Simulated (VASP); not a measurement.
# MgO2 (R-3m) in VASP: notebook

MgO2 is run at these levels: LDA; tasks: single point.

All numbers are computed with VASP 6.6.1; they aren't measurements. Logs are shortened: lines on timing, memory, paths and dates and some standing lists are left out, and cuts for length are marked.

## 1. The cell of the first run

It takes space group R-3m (No. 166, trigonal). The conventional cell has a = 3.120 Å, b = 3.120 Å, c = 10.283 Å, α = 90.00°, β = 90.00°, γ = 120.00°. Mg (site symmetry -3m) has 6 O at 2.05 Å within 2.7 Å. Within 1.9 Å of O (site symmetry 3m) lie 1 O at 1.45 Å.

## 2. Single point, LDA

INCAR

```
SYSTEM = MgO2
PREC = Accurate ; ENCUT = 600
EDIFF = 1E-6 ; ISMEAR = 0
SIGMA = 0.1 ; LREAL = .False.
LASPH = .True. ; NELM = 120
ALGO = Normal ; ISIF = 2
LWAVE = .False. ; LCHARG = .False.
NBANDS = 14 ; GGA_COMPAT = .False.
```

KPOINTS

```
regular mesh
0
Gamma
  9 9 9
  0 0 0
```

POSCAR

```
MgO2
1.0
    1.5600659894      0.9007045189      3.4276823184
   -1.5600659894      0.9007045189      3.4276823184
    0.0000000000     -1.8014090378      3.4276823184
Mg O
1 2
Direct
    0.0000000000      0.0000000000      0.0000000000
    0.4294346444      0.4294346444      0.4294346444
    0.5705653556      0.5705653556      0.5705653556
```

Potentials or basis: VASP PAW LDA potentials, release 64 (Mg, O).

Launch:

```sh
cat potpaw_LDA.64/Mg/POTCAR potpaw_LDA.64/O/POTCAR > POTCAR
mpirun -np 1 vasp_std > vasp.out
```

OUTCAR:

```text
SYSTEM = MgO2
   PREC = Accurate
   ENCUT = 600
   EDIFF = 1E-6
   ISMEAR = 0
   LREAL = .False.
   LASPH = .True.
   NELM = 120
   ISIF = 2

 ion  position               nearest neighbor table
   1  0.000  0.000  0.000-   3 2.05   2 2.05   3 2.05   3 2.05   2 2.05   2 2.05
   2  0.429  0.429  0.429-   3 1.45   1 2.05   1 2.05   1 2.05
   3  0.571  0.571  0.571-   2 1.45   1 2.05   1 2.05   1 2.05

  LATTYP: Found a trigonal (rhomboedric) cell.
 ALAT       =     3.8722190792
 COS(alpha) =     0.6753644379

  Lattice vectors:

 A1 = (   1.5600659894,   0.9007045189,   3.4276823184)
 A2 = (  -1.5600659894,   0.9007045189,   3.4276823184)
 A3 = (   0.0000000000,  -1.8014090378,   3.4276823184)

Analysis of symmetry for initial positions (statically):
=====================================================================
 Subroutine PRICEL returns:
 Original cell was already a primitive cell.

 Routine SETGRP: Setting up the symmetry group for a
 trigonal (rhombohedral) supercell.

 Subroutine GETGRP returns: Found 12 space group operations
 (whereof 12 operations were pure point group operations)
 out of a pool of 12 trial point group operations.

The static configuration has the point symmetry D_3d.

Analysis of symmetry for dynamics (positions and initial velocities):
=====================================================================
 Subroutine PRICEL returns:
 Original cell was already a primitive cell.

 Routine SETGRP: Setting up the symmetry group for a
 trigonal (rhombohedral) supercell.

 Subroutine GETGRP returns: Found 12 space group operations
 (whereof 12 operations were pure point group operations)
 out of a pool of 12 trial point group operations.

The dynamic configuration has the point symmetry D_3d.

 Subroutine INISYM returns: Found 12 space group operations
 (whereof 12 operations are pure point group operations),
 and found     1 'primitive' translations

----------------------------------------------------------------------------------------

                                     Primitive cell

  volume of cell :      28.8986

  direct lattice vectors                    reciprocal lattice vectors
     1.560065989  0.900704519  3.427682318     0.320499263  0.185040336  0.097247441
    -1.560065989  0.900704519  3.427682318    -0.320499263  0.185040336  0.097247441
     0.000000000 -1.801409038  3.427682318     0.000000000 -0.370080672  0.097247441

  length of vectors
     3.872219079  3.872219079  3.872219079     0.382644441  0.382644441  0.382644441

  position of ions in fractional coordinates (direct lattice)
     0.000000000  0.000000000  0.000000000
     0.429434644  0.429434644  0.429434644
     0.570565356  0.570565356  0.570565356

  ion indices of the primitive-cell ions
   primitive index   ion index
                 1           1
                 2           2
                 3           3

----------------------------------------------------------------------------------------

 KPOINTS: regular mesh

Automatic generation of k-mesh.
 Grid dimensions read from file:
 generate k-points for:    9    9    9

 Generating k-lattice:

  Cartesian coordinates                     Fractional coordinates (reciprocal lattice)
     0.035611029  0.020560037  0.010805271     0.111111111  0.000000000  0.000000000
    -0.035611029  0.020560037  0.010805271     0.000000000  0.111111111  0.000000000
     0.000000000 -0.041120075  0.010805271     0.000000000  0.000000000  0.111111111

  Length of vectors
     0.042516049  0.042516049  0.042516049

  Shift w.r.t. Gamma in fractional coordinates (k-lattice)
     0.000000000  0.000000000  0.000000000

 Subroutine IBZKPT returns following result:
 ===========================================

 Found     85 irreducible k-points:

 Following reciprocal coordinates:
            Coordinates               Weight
  0.000000  0.000000  0.000000      1.000000
  0.111111  0.000000  0.000000      6.000000
  0.222222 -0.000000 -0.000000      6.000000
  0.333333 -0.000000 -0.000000      6.000000
  0.444444 -0.000000 -0.000000      6.000000
  0.111111  0.111111  0.000000      6.000000
[... 16 lines left out ...]
 -0.333333  0.333333  0.000000      6.000000
  0.444444  0.444444 -0.000000      6.000000
 [... further k-points ...]
   k-points           NKPTS =     85   k-points in BZ     NKDIM =     85   number of bands    NBANDS=     14
   number of dos      NEDOS =    301   number of ions     NIONS =      3
   total plane-waves  NPLWV =  32768
   dimension x,y,z NGX =    32 NGY =   32 NGZ =   32
   dimension x,y,z NGXF=    64 NGYF=   64 NGZF=   64
   ions per type =               1   2
   NGX,Y,Z   is equivalent  to a cutoff of  13.74, 13.74, 13.74 a.u.
   NGXF,Y,Z  is equivalent  to a cutoff of  27.48, 27.48, 27.48 a.u.
 SYSTEM =  MgO2
   PREC   = accura    normal or accurate (medium, high low for compatibility)
   ISTART =      0    job   : 0-new  1-cont  2-samecut
   ICHARG =      2    charge: 1-file 2-atom 10-const
   ISPIN  =      1    spin polarized calculation?
   LNONCOLLINEAR =      F non collinear calculations
   LSORBIT =      F    spin-orbit coupling
   LASPH  =      T    aspherical Exc in radial PAW
   ENCUT  =  600.0 eV  44.10 Ry    6.64 a.u.   7.73  7.73  7.73*2*pi/ulx,y,z
   NELM   =    120;   NELMIN=  2; NELMDL= -5     # of ELM steps
   EDIFF  = 0.1E-05   stopping-criterion for ELM
   LREAL  =      F    real-space projection
   EDIFFG = 0.1E-04   stopping-criterion for IOM
   NSW    =      0    number of steps for IOM
   IBRION =     -1    ionic relax: 0-MD 1-quasi-New 2-CG
   NFREE  =      0    steps in history (QN), initial steepest desc. (CG)
   ISIF   =      2    stress and relaxation
   ISYM   =      2    0-nonsym 1-usesym 2-fastsym
   POTIM  = 0.5000    time-step for ionic-motion
   TEBEG  =    0.0;   TEEND  =   0.0 temperature during run
   PSTRESS=    0.0 pullay stress
   NELECT =      14.0000    total number of electrons
   NUPDOWN=      -1.0000    fix difference up-down
   EMIN   =  10.00;   EMAX   =-10.00  energy-range for DOS
   EFERMI =   0.00;   METHOD = LEGACY
   ISMEAR =     0;   SIGMA  =   0.10  broadening in eV -4-tet -1-fermi 0-gaus
   EFERMI_NEDOS =   21; number of points for ismear=-14 and -15
   IALGO  =     38    algorithm
   IMIX   =      4    mixing-type and parameters
     AMIX     =   0.40;   BMIX     =  1.00
     AMIX_MAG =   1.60;   BMIX_MAG =  1.00
  volume/ion in A,a.u.               =       9.63        65.01
  Fermi-wavevector in a.u.,A,eV,Ry     =   1.285756  2.429726 22.492713  1.653168
  Thomas-Fermi vector in A             =   2.417871
   LORBIT       =      0    0 simple, 1 ext, 2 COOP (PROOUT), +10 PAW based schemes
   GGA     = CA    functional components
   LHFCALC =     F    Hartree Fock is set to
   AEXX    =    0.0000 exact exchange contribution
   IVDW    =     0    specifies the selected vdW correction
   LEPSILON=     F    determine dielectric tensor
   LRPA    =     F    only Hartree local field effects (RPA)
 non-spin polarized calculation
 Gauss-broadening in eV      SIGMA  =   0.10
  energy-cutoff  :      600.00
  volume of cell :       28.90
 maximum number of plane-waves:       980
   NGX = 15   NGY = 15   NGZ = 15

 number of electron      14.0000003 magnetization

 Free energy of the ion-electron system (eV)
  ---------------------------------------------------
  ext. energy  EPLUGINS =         0.00000000
  ---------------------------------------------------
  free energy    TOTEN  =       -18.56929775 eV

  energy without entropy =      -18.56929775  energy(sigma->0) =      -18.56929775

 E-fermi :   3.5655     XC(G=0): -11.1649

 val. band max:        3.0635784402   @ k =   0.4444   0.4444   0.4444
 cond. band min:       5.7397022158   @ k =   0.4444   0.4444   0.4444
 fundamental gap:      2.6761237756
 Fermi energy:         3.5654733042

 k-point     1 :       0.0000    0.0000    0.0000
  band No.  band energies     occupation
      1     -18.7730      2.00000
      2     -11.1696      2.00000
      3      -5.2843      2.00000
      4      -0.5752      2.00000
      5      -0.5752      2.00000
      6       2.1909      2.00000
      7       2.1909      2.00000
      8       7.7413      0.00000
      9       8.2056      0.00000
     10      15.4651      0.00000
     11      17.0648      0.00000
     12      17.8925      0.00000
     13      17.8925      0.00000
     14      20.1055      0.00000

 k-point     2 :       0.1111    0.0000    0.0000
  band No.  band energies     occupation
      1     -18.7087      2.00000
      2     -11.2121      2.00000
      3      -5.1806      2.00000
      4      -0.9525      2.00000
      5      -0.6259      2.00000
      6       2.0855      2.00000
      7       2.1335      2.00000
      8       7.9989      0.00000
      9       8.4450      0.00000
     10      15.4748      0.00000
     11      16.7595      0.00000
     12      17.2933      0.00000
     13      18.2616      0.00000
     14      19.5327      0.00000

 k-point     3 :       0.2222   -0.0000   -0.0000
  band No.  band energies     occupation
      1     -18.5407      2.00000
      2     -11.3179      2.00000
      3      -4.9140      2.00000
      4      -1.8182      2.00000
      5      -0.7502      2.00000
      6       1.8919      2.00000
      7       1.9912      2.00000
      8       7.9953      0.00000
      9       9.5450      0.00000
     10      15.1025      0.00000
     11      15.6971      0.00000
     12      17.6323      0.00000
     13      18.5621      0.00000
     14      19.3064      0.00000

 k-point     4 :       0.3333   -0.0000   -0.0000
  band No.  band energies     occupation
      1     -18.3397      2.00000
      2     -11.4375      2.00000
      3      -4.5735      2.00000
      4      -2.7434      2.00000
      5      -0.8862      2.00000
      6       1.7895      2.00000
      7       1.8341      2.00000
      8       7.7672      0.00000
      9      10.8197      0.00000
     10      14.1257      0.00000
     11      15.7766      0.00000
     12      17.3662      0.00000
     13      18.2142      0.00000
     14      20.5576      0.00000

 k-point     5 :       0.4444   -0.0000   -0.0000
  band No.  band energies     occupation
      1     -18.2021      2.00000
      2     -11.5162      2.00000
      3      -4.2260      2.00000
      4      -3.4416      2.00000
      5      -0.9719      2.00000
      6       1.7343      2.00000
      7       1.7899      2.00000
      8       7.5446      0.00000
      9      11.5916      0.00000
     10      13.6985      0.00000
     11      15.8174      0.00000
[... 276 lines left out ...]
 k-point    22 :      -0.4444    0.3333   -0.0000
  band No.  band energies     occupation
      1     -18.0732      2.00000
      2     -11.8536      2.00000
      3      -3.6206      2.00000
      4      -2.7314      2.00000
      5      -2.1137      2.00000
      6       0.9705      2.00000
      7       2.3416      2.00000
      8       7.1745      0.00000
      9      12.2287      0.00000
     10      13.8528      0.00000
     11      15.7995      0.00000
     12      17.0016      0.00000
     13      18.1665      0.00000
     14      21.0391      0.00000

 k-point    23 :      -0.3333    0.3333    0.0000
  band No.  band energies     occupation
      1     -18.0763      2.00000
      2     -11.7106      2.00000
      3      -3.9371      2.00000
      4      -2.5506      2.00000
      5      -2.2882      2.00000
      6       1.1726      2.00000
      7       1.8922      2.00000
      8       7.3966      0.00000
      9      12.9518      0.00000
     10      13.8389      0.00000
     11      15.9783      0.00000
     12      17.5461      0.00000
     13      17.6704      0.00000
     14      19.9193      0.00000

 k-point    24 :       0.4444    0.4444   -0.0000
  band No.  band energies     occupation
      1     -18.0899      2.00000
      2     -11.9946      2.00000
      3      -3.5161      2.00000
      4      -2.7798      2.00000
      5      -1.6333      2.00000
      6       0.7430      2.00000
      7       2.8843      2.00000
      8       6.9241      0.00000
      9      10.7377      0.00000
     10      14.1983      0.00000
     11      15.6064      0.00000
     12      16.4461      0.00000
     13      19.2388      0.00000
     14      23.5595      0.00000

 [... further k-points ...]

------------------------ aborting loop because EDIFF is reached ----------------------------------------

  FORCE on cell =-STRESS in cart. coord.  units (eV):
  Direction    XX          YY          ZZ          XY          YZ          ZX
  --------------------------------------------------------------------------------------
  -------------------------------------------------------------------------------------
  Total       -0.4164636     -0.4164636      0.1506215      0.0000000      0.0000000     -0.0000000
  in kB      -23.0892863    -23.0892863      8.3506551      0.0000000      0.0000000     -0.0000000
  external PRESSURE =     -12.6093058 kB  Pullay stress =       0.0000000 kB

 VOLUME and BASIS-vectors are now :
 -----------------------------------------------------------------------------
  energy-cutoff  :      600.00
  volume of cell :       28.90
      direct lattice vectors                 reciprocal lattice vectors
     1.560065989  0.900704519  3.427682318     0.320499263  0.185040336  0.097247441
    -1.560065989  0.900704519  3.427682318    -0.320499263  0.185040336  0.097247441
     0.000000000 -1.801409038  3.427682318     0.000000000 -0.370080672  0.097247441

 POSITION                                       TOTAL-FORCE (eV/Angst)
 -----------------------------------------------------------------------------------
      0.00000      0.00000      0.00000         0.000000     -0.000000     -0.000000
      0.00000      0.00000      4.41590         0.000000      0.000000     -0.343674
      0.00000      0.00000      5.86715         0.000000      0.000000      0.343674
 -----------------------------------------------------------------------------------
    total drift:                                0.000000      0.000000     -0.000000

  FREE ENERGIE OF THE ION-ELECTRON SYSTEM (eV)
  ---------------------------------------------------
  free  energy   TOTEN  =       -18.5692977536 eV

  energy  without entropy=      -18.5692977536  energy(sigma->0) =      -18.56929775
```

It took 33 s on 1 thread of Intel Xeon (Emerald Rapids), shared host; peak memory 0.18 GiB.

Results:

| Property | Result |
| --- | --- |
| Free energy | -18.5693 eV |
| Pressure | -1.3 GPa |
| Largest force | 0.344 eV/Å |
| Band gap on the k mesh | 2.68 eV |

Forces in eV/Å, atoms in the order of the input:
```
Mg   0.000  0.000  0.000
O    0.000  0.000 -0.344
O    0.000  0.000  0.344
```

Levels at points of the mesh, in eV from the valence-band top:
| k point | band 3 | band 4 | band 5 | band 6 | band 7 | band 8 | band 9 | band 10 | band 11 | band 12 |
| --- | --- | --- | --- | --- | --- | --- | --- | --- | --- | --- |
| (0.00, 0.00, 0.00) | -8.35 | -3.64 | -3.64 | -0.87 | -0.87 | 4.68 | 5.14 | 12.40 | 14.00 | 14.83 |

A k mesh can miss the band edges.

## 3. Single point, LDA

This run uses another cell than the first one, of 10.39 Å³/atom.

INCAR

```
SYSTEM = MgO2
PREC = Accurate
ENCUT = 600
EDIFF = 1E-6
ISMEAR = 0
SIGMA = 0.1
LREAL = .FALSE.
LASPH = .TRUE.
NELM = 120
ALGO = Normal
ISIF = 2
LWAVE = .FALSE.
LCHARG = .TRUE.
GGA = CA
LELF = .TRUE.
LVHAR = .TRUE.
NBANDS = 14
GGA_COMPAT = .FALSE.
```

KPOINTS

```
regular mesh
0
G
  6 6 6
  0 0 0
```

POSCAR

```
MgO2
1.0
    1.6047610160      0.9265092046      3.4939788749
   -1.6047610160      0.9265092046      3.4939788749
    0.0000000000     -1.8530184092      3.4939788749
Mg O
1 2
Direct
    0.0000000000      0.0000000000      0.0000000000
    0.4287860000      0.4287860000      0.4287860000
    0.5712140000      0.5712140000      0.5712140000
```

Potentials or basis: VASP PAW LDA potentials, release 64 (Mg, O).

Launch:

```sh
cat potpaw_LDA.64/Mg/POTCAR potpaw_LDA.64/O/POTCAR > POTCAR
mpirun -np 1 vasp_std > vasp.out
```

OUTCAR:

```text
SYSTEM = MgO2
   PREC = Accurate
   ENCUT = 600
   EDIFF = 1E-6
   ISMEAR = 0
   LREAL = .FALSE.
   LASPH = .TRUE.
   NELM = 120
   ISIF = 2
   GGA = CA

 ion  position               nearest neighbor table
   1  0.000  0.000  0.000-   3 2.11   3 2.11   2 2.11   2 2.11   3 2.11   2 2.11
   2  0.429  0.429  0.429-   3 1.49   1 2.11   1 2.11   1 2.11
   3  0.571  0.571  0.571-   2 1.49   1 2.11   1 2.11   1 2.11

  LATTYP: Found a trigonal (rhomboedric) cell.
 ALAT       =     3.9549419216
 COS(alpha) =     0.6707160928

  Lattice vectors:

 A1 = (   1.6047610160,   0.9265092046,   3.4939788749)
 A2 = (  -1.6047610160,   0.9265092046,   3.4939788749)
 A3 = (   0.0000000000,  -1.8530184092,   3.4939788749)

Analysis of symmetry for initial positions (statically):
=====================================================================
 Subroutine PRICEL returns:
 Original cell was already a primitive cell.

 Routine SETGRP: Setting up the symmetry group for a
 trigonal (rhombohedral) supercell.

 Subroutine GETGRP returns: Found 12 space group operations
 (whereof 12 operations were pure point group operations)
 out of a pool of 12 trial point group operations.

The static configuration has the point symmetry D_3d.
[... 181 lines left out ...]
     10      14.1874      0.00000
     11      15.9839      0.00000
     12      16.8714      0.00000
     13      16.8714      0.00000
     14      18.5467      0.00000
[... 377 lines left out ...]
      1     -18.0538      2.00000
      2     -12.6197      2.00000
      3      -3.8421      2.00000
      4      -2.5941      2.00000
      5      -2.2642      2.00000
      6       0.2930      2.00000
      7       1.9193      2.00000
      8       5.8476      0.00000
      9      10.8346      0.00000
     10      12.5003      0.00000
     11      14.2224      0.00000
     12      15.4191      0.00000
     13      17.5061      0.00000
     14      19.7578      0.00000

 [... further k-points ...]

------------------------ aborting loop because EDIFF is reached ----------------------------------------

  FORCE on cell =-STRESS in cart. coord.  units (eV):
  Direction    XX          YY          ZZ          XY          YZ          ZX
  --------------------------------------------------------------------------------------
  -------------------------------------------------------------------------------------
  Total       -1.9905621     -1.9905621     -2.4582121      0.0000000     -0.0000000      0.0000000
  in kB     -102.3186241   -102.3186241   -126.3567065      0.0000000     -0.0000000      0.0000000
  external PRESSURE =    -110.3313182 kB  Pullay stress =       0.0000000 kB

 VOLUME and BASIS-vectors are now :
 -----------------------------------------------------------------------------
  energy-cutoff  :      600.00
  volume of cell :       31.17
      direct lattice vectors                 reciprocal lattice vectors
     1.604761016  0.926509205  3.493978875     0.311572873  0.179886682  0.095402218
    -1.604761016  0.926509205  3.493978875    -0.311572873  0.179886682  0.095402218
     0.000000000 -1.853018409  3.493978875     0.000000000 -0.359773364  0.095402218

 POSITION                                       TOTAL-FORCE (eV/Angst)
 -----------------------------------------------------------------------------------
      0.00000      0.00000      0.00000         0.000000     -0.000000      0.000000
      0.00000      0.00000      4.49451         0.000000     -0.000000      0.209375
      0.00000      0.00000      5.98743         0.000000      0.000000     -0.209375
 -----------------------------------------------------------------------------------
    total drift:                               -0.000000      0.000000      0.000000

  FREE ENERGIE OF THE ION-ELECTRON SYSTEM (eV)
  ---------------------------------------------------
  free  energy   TOTEN  =       -18.4847961852 eV

  energy  without entropy=      -18.4847961852  energy(sigma->0) =      -18.48479619
```

Wall time 19 s (1 thread of Intel Xeon 8481C, shared host); peak memory 0.16 GiB.

Results:

| Quantity | Value |
| --- | --- |
| Free energy | -18.4848 eV |
| Pressure | -11.0 GPa |
| Largest force | 0.209 eV/Å |
| Band gap on the k mesh | 2.16 eV |

Forces on the atoms (eV/Å):
```
Mg   0.000  0.000  0.000
O    0.000  0.000  0.209
O    0.000  0.000 -0.209
```

Stress tensor (GPa, compression positive):
```
-10.23   0.00   0.00
  0.00 -10.23   0.00
  0.00   0.00 -12.64
```

Levels at points of the mesh, in eV from the valence-band top:
```
           k point  band 5  band 6  band 7  band 8  band 9  band 10
(0.00, 0.00, 0.00)   -3.32   -0.81   -0.81    4.35    4.66    11.82
(0.50, 0.00, 0.00)   -3.66   -1.28   -1.14    4.00    8.35     9.92
(0.50, 0.50, 0.00)   -4.35   -2.19   -0.13    3.36    7.51    10.72
(0.50, 0.50, 0.50)   -3.84    0.00    0.00    2.16    4.70     9.13
```

Caveat: the cell stands under tension.
